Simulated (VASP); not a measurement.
# Ru (P6_3/mmc) in VASP: single point with PBE+D3(BJ)

Aim: the single point of Ru with PBE+D3(BJ).

All numbers are computed with VASP 6.6.1; they aren't measurements. Logs are shortened: lines on timing, memory, paths and dates and some standing lists are left out, and cuts for length are marked.

## Step 1: The cell of the first run

It takes space group P6_3/mmc (No. 194, hexagonal). Conventional cell: a = 2.698 Å, b = 2.698 Å, c = 4.266 Å, α = 90.00°, β = 90.00°, γ = 120.00°. Within 3.5 Å of Ru (site symmetry -6m2) lie 12 Ru at 2.64 to 2.70 Å.

## Step 2: Single point, PBE+D3(BJ)

File INCAR:

```
SYSTEM = Ru
PREC = Accurate
ENCUT = 500
EDIFF = 1E-6
ISMEAR = 0
SIGMA = 0.1
LREAL = .FALSE.
LASPH = .TRUE.
NELM = 120
ALGO = Normal
ISIF = 2
LWAVE = .FALSE.
LCHARG = .FALSE.
GGA = PE
IVDW = 12
NBANDS = 21
GGA_COMPAT = .FALSE.
```

File KPOINTS:

```
regular mesh
0
G
  18 18 10
  0 0 0
```

File POSCAR:

```
Ru
1.0
    2.6975000543      0.0000000000      0.0000000000
   -1.3487500271      2.3361035737      0.0000000000
    0.0000000000      0.0000000000      4.2658172190
Ru
2
Direct
    0.3333333333      0.6666666667      0.2500000000
    0.6666666667      0.3333333333      0.7500000000
```

Potentials or basis: VASP PAW PBE potentials, release 64 (Ru_pv).

On the command line:

```bash
$ cat potpaw_PBE.64/Ru_pv/POTCAR > POTCAR
$ mpirun -np 1 vasp_std > vasp.out
```

OUTCAR:

```text
SYSTEM = Ru
   PREC = Accurate
   ENCUT = 500
   EDIFF = 1E-6
   ISMEAR = 0
   LREAL = .FALSE.
   LASPH = .TRUE.
   NELM = 120
   ISIF = 2
   GGA = PE
   IVDW = 12
 IVDW          = 12

 ion  position               nearest neighbor table
   1  0.333  0.667  0.250-   2 2.64   2 2.64   2 2.64   2 2.64   2 2.64   2 2.64
   2  0.667  0.333  0.750-   1 2.64   1 2.64   1 2.64   1 2.64   1 2.64   1 2.64

  LATTYP: Found a hexagonal cell.
 ALAT       =     2.6975000543
 C/A-ratio  =     1.5813965276

  Lattice vectors:

 A1 = (   2.6975000543,   0.0000000000,   0.0000000000)
 A2 = (  -1.3487500271,   2.3361035737,   0.0000000000)
 A3 = (   0.0000000000,   0.0000000000,   4.2658172190)

Analysis of symmetry for initial positions (statically):
=====================================================================
 Subroutine PRICEL returns:
 Original cell was already a primitive cell.

 Routine SETGRP: Setting up the symmetry group for a
 hexagonal supercell.

 Subroutine GETGRP returns: Found 24 space group operations
 (whereof 12 operations were pure point group operations)
 out of a pool of 24 trial point group operations.

The static configuration has the point symmetry D_3d.
 The point group associated with its full space group is D_6h.

Analysis of symmetry for dynamics (positions and initial velocities):
=====================================================================
 Subroutine PRICEL returns:
 Original cell was already a primitive cell.

 Routine SETGRP: Setting up the symmetry group for a
 hexagonal supercell.

 Subroutine GETGRP returns: Found 24 space group operations
 (whereof 12 operations were pure point group operations)
 out of a pool of 24 trial point group operations.

The dynamic configuration has the point symmetry D_3d.
 The point group associated with its full space group is D_6h.

 Subroutine INISYM returns: Found 24 space group operations
 (whereof 12 operations are pure point group operations),
 and found     1 'primitive' translations

----------------------------------------------------------------------------------------

                                     Primitive cell

  volume of cell :      26.8816

  direct lattice vectors                    reciprocal lattice vectors
     2.697500054  0.000000000  0.000000000     0.370713616  0.214031606  0.000000000
    -1.348750027  2.336103574  0.000000000     0.000000000  0.428063212  0.000000000
     0.000000000  0.000000000  4.265817219     0.000000000  0.000000000  0.234421671

  length of vectors
     2.697500054  2.697500054  4.265817219     0.428063212  0.428063212  0.234421671

  position of ions in fractional coordinates (direct lattice)
     0.333333333  0.666666667  0.250000000
     0.666666667  0.333333333  0.750000000

  ion indices of the primitive-cell ions
   primitive index   ion index
                 1           1
                 2           2

----------------------------------------------------------------------------------------

 KPOINTS: regular mesh

Automatic generation of k-mesh.
 Grid dimensions read from file:
 generate k-points for:   18   18   10

 Generating k-lattice:

  Cartesian coordinates                     Fractional coordinates (reciprocal lattice)
     0.020595201  0.011890645  0.000000000     0.055555556  0.000000000  0.000000000
     0.000000000  0.023781290  0.000000000     0.000000000  0.055555556  0.000000000
     0.000000000  0.000000000  0.023442167     0.000000000  0.000000000  0.100000000

  Length of vectors
     0.023781290  0.023781290  0.023442167

  Shift w.r.t. Gamma in fractional coordinates (k-lattice)
     0.000000000  0.000000000  0.000000000

 Subroutine IBZKPT returns following result:
 ===========================================

 Found    222 irreducible k-points:

 Following reciprocal coordinates:
            Coordinates               Weight
  0.000000  0.000000  0.000000      1.000000
  0.055556 -0.000000  0.000000      6.000000
  0.111111 -0.000000  0.000000      6.000000
  0.166667  0.000000  0.000000      6.000000
  0.222222 -0.000000  0.000000      6.000000
  0.277778  0.000000  0.000000      6.000000
[... 16 lines left out ...]
  0.333333  0.111111  0.000000     12.000000
  0.388889  0.111111  0.000000     12.000000
 [... further k-points ...]
   k-points           NKPTS =    222   k-points in BZ     NKDIM =    222   number of bands    NBANDS=     21
   number of dos      NEDOS =    301   number of ions     NIONS =      2
   total plane-waves  NPLWV =  12800
   dimension x,y,z NGX =    20 NGY =   20 NGZ =   32
   dimension x,y,z NGXF=    40 NGYF=   40 NGZF=   64
   ions per type =               2
   NGX,Y,Z   is equivalent  to a cutoff of  12.33, 12.33, 12.47 a.u.
   NGXF,Y,Z  is equivalent  to a cutoff of  24.65, 24.65, 24.94 a.u.
 SYSTEM =  Ru
   PREC   = accura    normal or accurate (medium, high low for compatibility)
   ISTART =      0    job   : 0-new  1-cont  2-samecut
   ICHARG =      2    charge: 1-file 2-atom 10-const
   ISPIN  =      1    spin polarized calculation?
   LNONCOLLINEAR =      F non collinear calculations
   LSORBIT =      F    spin-orbit coupling
   LASPH  =      T    aspherical Exc in radial PAW
   ENCUT  =  500.0 eV  36.75 Ry    6.06 a.u.   4.92  4.92  7.78*2*pi/ulx,y,z
   NELM   =    120;   NELMIN=  2; NELMDL= -5     # of ELM steps
   EDIFF  = 0.1E-05   stopping-criterion for ELM
   LREAL  =      F    real-space projection
   EDIFFG = 0.1E-04   stopping-criterion for IOM
   NSW    =      0    number of steps for IOM
   IBRION =     -1    ionic relax: 0-MD 1-quasi-New 2-CG
   NFREE  =      0    steps in history (QN), initial steepest desc. (CG)
   ISIF   =      2    stress and relaxation
   ISYM   =      2    0-nonsym 1-usesym 2-fastsym
   POTIM  = 0.5000    time-step for ionic-motion
   TEBEG  =    0.0;   TEEND  =   0.0 temperature during run
   PSTRESS=    0.0 pullay stress
   NELECT =      28.0000    total number of electrons
   NUPDOWN=      -1.0000    fix difference up-down
   EMIN   =  10.00;   EMAX   =-10.00  energy-range for DOS
   EFERMI =   0.00;   METHOD = LEGACY
   ISMEAR =     0;   SIGMA  =   0.10  broadening in eV -4-tet -1-fermi 0-gaus
   EFERMI_NEDOS =   21; number of points for ismear=-14 and -15
   IALGO  =     38    algorithm
   IMIX   =      4    mixing-type and parameters
     AMIX     =   0.40;   BMIX     =  1.00
     AMIX_MAG =   1.60;   BMIX_MAG =  1.00
  volume/ion in A,a.u.               =      13.44        90.70
  Fermi-wavevector in a.u.,A,eV,Ry     =   1.659494  3.135988 37.469342  2.753919
  Thomas-Fermi vector in A             =   2.746893
   LORBIT       =      0    0 simple, 1 ext, 2 COOP (PROOUT), +10 PAW based schemes
   GGA     = PE    functional components
   LHFCALC =     F    Hartree Fock is set to
   AEXX    =    0.0000 exact exchange contribution
   IVDW    =    12    specifies the selected vdW correction
   LEPSILON=     F    determine dielectric tensor
   LRPA    =     F    only Hartree local field effects (RPA)
 non-spin polarized calculation
 Gauss-broadening in eV      SIGMA  =   0.10
  energy-cutoff  :      500.00
  volume of cell :       26.88
 maximum number of plane-waves:       699
 NGX is ok and might be reduce to    20

 number of electron      28.0000003 magnetization

 Free energy of the ion-electron system (eV)
  ---------------------------------------------------
  ext. energy  EPLUGINS =         0.00000000
  ---------------------------------------------------
  free energy    TOTEN  =       -18.45612339 eV

  energy without entropy =      -18.44713857  energy(sigma->0) =      -18.45163098

 E-fermi :  13.0191     XC(G=0): -14.1821

 val. band max:       13.0176469746   @ k =   0.1667   0.1111   0.3000
 cond. band min:      13.0294577985   @ k =   0.0000   0.0000   0.2000
 fundamental gap:      0.0118108239
 Fermi energy:        13.0190533945

 k-point     1 :       0.0000    0.0000    0.0000
  band No.  band energies     occupation
      1     -30.6623      2.00000
      2     -29.6967      2.00000
      3     -29.6967      2.00000
      4     -29.5206      2.00000
      5     -29.5206      2.00000
      6     -29.4787      2.00000
[... 13 lines left out ...]
     20      23.4371      0.00000
     21      23.5241      0.00000

 k-point     2 :       0.0556   -0.0000    0.0000
  band No.  band energies     occupation
      1     -30.6514      2.00000
      2     -29.7200      2.00000
      3     -29.7046      2.00000
      4     -29.5449      2.00000
      5     -29.5237      2.00000
      6     -29.4837      2.00000
[... 13 lines left out ...]
     20      23.4370      0.00000
     21      23.5131      0.00000

 k-point     3 :       0.1111   -0.0000    0.0000
  band No.  band energies     occupation
      1     -30.6193      2.00000
      2     -29.7870      2.00000
      3     -29.7270      2.00000
      4     -29.6144      2.00000
      5     -29.5331      2.00000
      6     -29.4989      2.00000
[... 13 lines left out ...]
     20      23.4371      0.00000
     21      23.4855      0.00000

 k-point     4 :       0.1667    0.0000    0.0000
  band No.  band energies     occupation
      1     -30.5680      2.00000
      2     -29.8898      2.00000
      3     -29.7603      2.00000
      4     -29.7189      2.00000
      5     -29.5482      2.00000
      6     -29.5243      2.00000
[... 13 lines left out ...]
     20      23.4370      0.00000
     21      23.4616      0.00000

 k-point     5 :       0.2222   -0.0000    0.0000
  band No.  band energies     occupation
      1     -30.5006      2.00000
      2     -30.0159      2.00000
      3     -29.8440      2.00000
      4     -29.8001      2.00000
      5     -29.5677      2.00000
      6     -29.5598      2.00000
[... 13 lines left out ...]
     20      23.4370      0.00000
     21      23.4501      0.00000

 k-point     6 :       0.2778    0.0000    0.0000
  band No.  band energies     occupation
      1     -30.4217      2.00000
      2     -30.1500      2.00000
      3     -29.9737      2.00000
      4     -29.8412      2.00000
      5     -29.6047      2.00000
      6     -29.5893      2.00000
[... 13 lines left out ...]
     20      23.4369      0.00000
     21      23.4446      0.00000

 k-point     7 :       0.3333    0.0000    0.0000
  band No.  band energies     occupation
      1     -30.3371      2.00000
      2     -30.2758      2.00000
      3     -30.0925      2.00000
      4     -29.8790      2.00000
      5     -29.6572      2.00000
      6     -29.6102      2.00000
[... 13 lines left out ...]
     20      23.4365      0.00000
     21      23.4388      0.00000
[... 291 lines left out ...]
      1     -30.4728      2.00000
      2     -30.0238      2.00000
      3     -29.9498      2.00000
      4     -29.7701      2.00000
      5     -29.6054      2.00000
      6     -29.5752      2.00000
[... 13 lines left out ...]
     20      23.4370      0.00000
     21      23.4496      0.00000

 k-point    21 :       0.2222    0.1111    0.0000
  band No.  band energies     occupation
      1     -30.3957      2.00000
      2     -30.1446      2.00000
      3     -30.0423      2.00000
      4     -29.8334      2.00000
      5     -29.6356      2.00000
      6     -29.6202      2.00000
[... 13 lines left out ...]
     20      23.4369      0.00000
     21      23.4463      0.00000

 k-point    22 :       0.2778    0.1111    0.0000
  band No.  band energies     occupation
      1     -30.3127      2.00000
      2     -30.2618      2.00000
      3     -30.1232      2.00000
      4     -29.8936      2.00000
      5     -29.6730      2.00000
      6     -29.6628      2.00000
[... 13 lines left out ...]
     20      23.4364      0.00000
     21      23.4402      0.00000

 k-point    23 :       0.3333    0.1111    0.0000
  band No.  band energies     occupation
      1     -30.3576      2.00000
      2     -30.2316      2.00000
      3     -30.1879      2.00000
      4     -29.9422      2.00000
      5     -29.7293      2.00000
      6     -29.6846      2.00000
[... 13 lines left out ...]
     20      23.4368      0.00000
     21      23.9510      0.00000

 k-point    24 :       0.3889    0.1111    0.0000
  band No.  band energies     occupation
      1     -30.4199      2.00000
      2     -30.2301      2.00000
      3     -30.1659      2.00000
      4     -29.9733      2.00000
      5     -29.7788      2.00000
      6     -29.6988      2.00000
[... 13 lines left out ...]
     20      23.4363      0.00000
     21      24.2929      0.00000

 [... further k-points ...]

------------------------ aborting loop because EDIFF is reached ----------------------------------------

 Edisp (eV)   -1.26134

 E8    (eV) :    -0.5755

  FORCE on cell =-STRESS in cart. coord.  units (eV):
  Direction    XX          YY          ZZ          XY          YZ          ZX
  --------------------------------------------------------------------------------------
  -------------------------------------------------------------------------------------
  Total      -0.00208    -0.00208    -0.00174    -0.00000     0.00000     0.00000
  in kB      -0.12381    -0.12381    -0.10393    -0.00000     0.00000     0.00000
  external pressure =       -0.12 kB  Pullay stress =        0.00 kB

 VOLUME and BASIS-vectors are now :
 -----------------------------------------------------------------------------
  energy-cutoff  :      500.00
  volume of cell :       26.88
      direct lattice vectors                 reciprocal lattice vectors
     2.697500054  0.000000000  0.000000000     0.370713616  0.214031606  0.000000000
    -1.348750027  2.336103574  0.000000000     0.000000000  0.428063212  0.000000000
     0.000000000  0.000000000  4.265817219     0.000000000  0.000000000  0.234421671

 POSITION                                       TOTAL-FORCE (eV/Angst)
 -----------------------------------------------------------------------------------
     -0.00000      1.55740      1.06645         0.000000      0.000000      0.000000
      1.34875      0.77870      3.19936        -0.000000      0.000000      0.000000
 -----------------------------------------------------------------------------------
    total drift:                                0.000000     -0.000000      0.000000

  FREE ENERGIE OF THE ION-ELECTRON SYSTEM (eV)
  ---------------------------------------------------
  free  energy   TOTEN  =       -19.7174644108 eV

  energy  without entropy=      -19.7084795943  energy(sigma->0) =      -19.71297200
```

It took 46 s on 1 thread of Intel Xeon 8481C, shared host; peak memory 0.22 GiB.

What came out:

```
Free energy                : -19.7175 eV
Pressure                   : 0.0 GPa
Band gap on the k mesh     : zero (bands 14 and 15 overlap by 3.18 eV)
Dispersion energy per atom : -0.631 eV
```

Levels at points of the mesh, in eV from the Fermi level:
```csv
k point,band 10,band 11,band 12,band 13,band 14,band 15,band 16,band 17,band 18,band 19
"(0.00, 0.00, 0.00)",-2.63,-2.44,-1.93,-1.93,-1.41,-1.41,1.21,1.21,1.32,10.37
"(0.50, 0.00, 0.00)",-3.06,-2.09,-1.80,-1.53,1.46,1.88,1.96,4.13,6.21,10.42
"(0.00, 0.00, 0.50)",-2.80,-2.80,-2.80,-2.73,-2.73,0.56,0.56,0.56,0.56,10.42
"(0.50, 0.00, 0.50)",-4.58,-1.07,-1.07,0.46,0.46,1.71,1.71,3.44,3.44,10.41
```
